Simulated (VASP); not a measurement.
# SiGe5 (P-3m1) in VASP: a series of runs, part 2 of 2

VASP 6.6.1.

### Step 4. Single point, PBE

INCAR

```
PREC = Accurate ; ENCUT = 520
EDIFF = 1E-6 ; ISMEAR = 0
SIGMA = 0.1 ; LREAL = F
LASPH = T ; NELM = 80
ALGO = Fast ; ISIF = 2
LWAVE = F ; LCHARG = T
GGA = PE ; LELF = T
LVHAR = T ; NBANDS = 46
```

KPOINTS

```
regular mesh
0
Gamma
  12 12 4
```

POSCAR

```
SiGe5
1.0
    3.0256147179      0.0000000000      0.0000000000
   -1.5128073589      2.6202592077      0.0000000000
    0.0000000000      0.0000000000     14.3418374338
Si Ge
1 5
Direct
    0.0000000000      0.0000000000      0.0000000000
    0.3333333333      0.6666666667      0.8492387755
    0.6666666667      0.3333333333      0.6641146242
    0.0000000000      0.0000000000      0.5000000000
    0.3333333333      0.6666666667      0.3358853758
    0.6666666667      0.3333333333      0.1507612245
```

Potentials or basis: VASP PAW PBE potentials, release 64 (Si, Ge_d).

Started as:

```bash
> cat potpaw_PBE.64/Si/POTCAR potpaw_PBE.64/Ge_d/POTCAR > POTCAR
> mpirun -np 1 vasp_std > vasp.out
```

OUTCAR:

```text
PREC = Accurate
   ENCUT = 520
   EDIFF = 1E-6
   ISMEAR = 0
   LREAL = F
   LASPH = T
   NELM = 80
   ISIF = 2
   GGA = PE

 ion  position               nearest neighbor table
   1  0.000  0.000  0.000-   2 2.78   6 2.78   2 2.78   6 2.78   6 2.78   2 2.78
   2  0.333  0.667  0.849-   1 2.78   1 2.78   1 2.78
   3  0.667  0.333  0.664-
   4  0.000  0.000  0.500-
   5  0.333  0.667  0.336-
   6  0.667  0.333  0.151-   1 2.78   1 2.78   1 2.78

  LATTYP: Found a hexagonal cell.
 ALAT       =     3.0256147179
 C/A-ratio  =     4.7401400281

  Lattice vectors:

 A1 = (   3.0256147179,   0.0000000000,   0.0000000000)
 A2 = (  -1.5128073589,   2.6202592077,   0.0000000000)
 A3 = (   0.0000000000,   0.0000000000,  14.3418374338)

Analysis of symmetry for initial positions (statically):
=====================================================================
 Subroutine PRICEL returns:
 Original cell was already a primitive cell.

 Routine SETGRP: Setting up the symmetry group for a
 hexagonal supercell.

[... 171 lines left out ...]
  ---------------------------------------------------
  free energy    TOTEN  =       -25.70161751 eV

  energy without entropy =      -25.69048924  energy(sigma->0) =      -25.69605338

 E-fermi :   6.8416     XC(G=0): -11.0649

 val. band max:        6.8317704735   @ k =   0.4167   0.0833   0.2500
 cond. band min:       6.8778335776   @ k =   0.2500   0.0833   0.2500
 fundamental gap:      0.0460631042
 Fermi energy:         6.8416258249

 k-point     1 :       0.0000    0.0000    0.0000
  band No.  band energies     occupation
      1     -17.9743      2.00000
      2     -17.9731      2.00000
      3     -17.9628      2.00000
      4     -17.9628      2.00000
      5     -17.9590      2.00000
      6     -17.9590      2.00000
[... 1165 lines left out ...]
     45      13.3497      0.00000
     46      13.8392      0.00000

 [... further k-points ...]
[... 5 lines left out ...]
  --------------------------------------------------------------------------------------
  -------------------------------------------------------------------------------------
  Total       -0.0743897     -0.0743897     -0.0515121     -0.0000000     -0.0000000      0.0000000
  in kB       -1.0482399     -1.0482399     -0.7258676     -0.0000000     -0.0000000      0.0000000
  external PRESSURE =      -0.9407825 kB  Pullay stress =       0.0000000 kB

 VOLUME and BASIS-vectors are now :
 -----------------------------------------------------------------------------
  energy-cutoff  :      520.00
  volume of cell :      113.70
      direct lattice vectors                 reciprocal lattice vectors
     3.025614718  0.000000000  0.000000000     0.330511348  0.190820816  0.000000000
    -1.512807359  2.620259208  0.000000000     0.000000000  0.381641632  0.000000000
     0.000000000  0.000000000 14.341837434     0.000000000  0.000000000  0.069726073

 POSITION                                       TOTAL-FORCE (eV/Angst)
 -----------------------------------------------------------------------------------
      0.00000      0.00000      0.00000         0.000000      0.000000      0.000000
     -0.00000      1.74684     12.17964        -0.000000      0.000000      0.000019
      1.51281      0.87342      9.52462         0.000000      0.000000      0.001599
      0.00000      0.00000      7.17092         0.000000      0.000000      0.000000
     -0.00000      1.74684      4.81721        -0.000000     -0.000000     -0.001599
      1.51281      0.87342      2.16219         0.000000      0.000000     -0.000019
 -----------------------------------------------------------------------------------
    total drift:                                0.000000     -0.000000      0.000000

  FREE ENERGIE OF THE ION-ELECTRON SYSTEM (eV)
  ---------------------------------------------------
  free  energy   TOTEN  =       -25.7016175129 eV

  energy  without entropy=      -25.6904892404  energy(sigma->0) =      -25.69605338
```

OSZICAR:

```text
N       E                     dE             d eps       ncg     rms          rms(c)
DAV:   1     0.757723726245E+03    0.75772E+03   -0.34771E+04  7602   0.438E+03
DAV:   2     0.116692252448E+03   -0.64103E+03   -0.62244E+03  6348   0.976E+02
DAV:   3    -0.155876975473E+02   -0.13228E+03   -0.12824E+03  6866   0.232E+02
DAV:   4    -0.255526454953E+02   -0.99649E+01   -0.97156E+01  7666   0.677E+01
DAV:   5    -0.258125426218E+02   -0.25990E+00   -0.25939E+00  7184   0.123E+01    0.328E+00
RMM:   6    -0.257312771286E+02    0.81265E-01   -0.21575E-01  7897   0.271E+00    0.184E+00
RMM:   7    -0.257251669643E+02    0.61102E-02   -0.55475E-02  8232   0.119E+00    0.900E-01
RMM:   8    -0.257019053373E+02    0.23262E-01   -0.22266E-02  8857   0.778E-01    0.193E-01
RMM:   9    -0.257015096892E+02    0.39565E-03   -0.44182E-03  9057   0.427E-01    0.102E-01
RMM:  10    -0.257015904783E+02   -0.80789E-04   -0.10747E-03  8759   0.242E-01    0.229E-02
RMM:  11    -0.257016120707E+02   -0.21592E-04   -0.27588E-04  9430   0.101E-01    0.992E-03
RMM:  12    -0.257016167804E+02   -0.47097E-05   -0.44495E-05  8247   0.334E-02    0.646E-03
RMM:  13    -0.257016175129E+02   -0.73250E-06   -0.75451E-06  6332   0.157E-02
   1 F= -.25701618E+02 E0= -.25696053E+02  d E =-.111283E-01
```

stdout:

```text
POSCAR found type information on POSCAR SiGe
 POSCAR found :  2 types and       6 ions
 scaLAPACK will be used
 LDA part: xc-table for (Slater+PW92), standard interpolation
 POSCAR, INCAR and KPOINTS ok, starting setup
 FFT: planning ... GRIDC
 FFT: planning ... GRID_SOFT
 FFT: planning ... GRID
 WAVECAR not read
 entering main loop
WARNING in EDDRMM: call to ZHEGV failed, returncode =   6  3     38
WARNING in EDDRMM: call to ZHEGV failed, returncode =   8  4     40
WARNING in EDDRMM: call to ZHEGV failed, returncode =   6  3     39
WARNING in EDDRMM: call to ZHEGV failed, returncode =   8  4     42
```

It took 3.5 min on 1 thread of Oxide Virtual Turin-like, shared host; peak memory 0.38 GiB.

What came out:

| Item | Value |
| --- | --- |
| Free energy | -25.7016 eV |
| Pressure | -0.1 GPa |
| Band gap on the k mesh | zero (bands 37 and 38 overlap by 7.89 eV) |

Levels at points of the mesh, in eV from the Fermi level:
| k point | band 35 | band 36 | band 37 | band 38 | band 39 | band 40 |
| --- | --- | --- | --- | --- | --- | --- |
| (0.00, 0.00, 0.00) | 4.44 | 5.32 | 5.74 | 5.74 | 6.57 | 6.57 |
| (0.50, 0.00, 0.00) | -3.75 | -1.96 | -1.63 | -0.12 | 0.26 | 1.88 |
| (0.00, 0.00, 0.50) | 1.88 | 5.74 | 5.74 | 6.49 | 6.49 | 6.81 |
| (0.50, 0.00, 0.50) | -3.18 | -2.71 | -2.45 | 1.15 | 1.20 | 1.55 |

The gap in the log of VASP goes by the Fermi energy; the results here count the filled bands.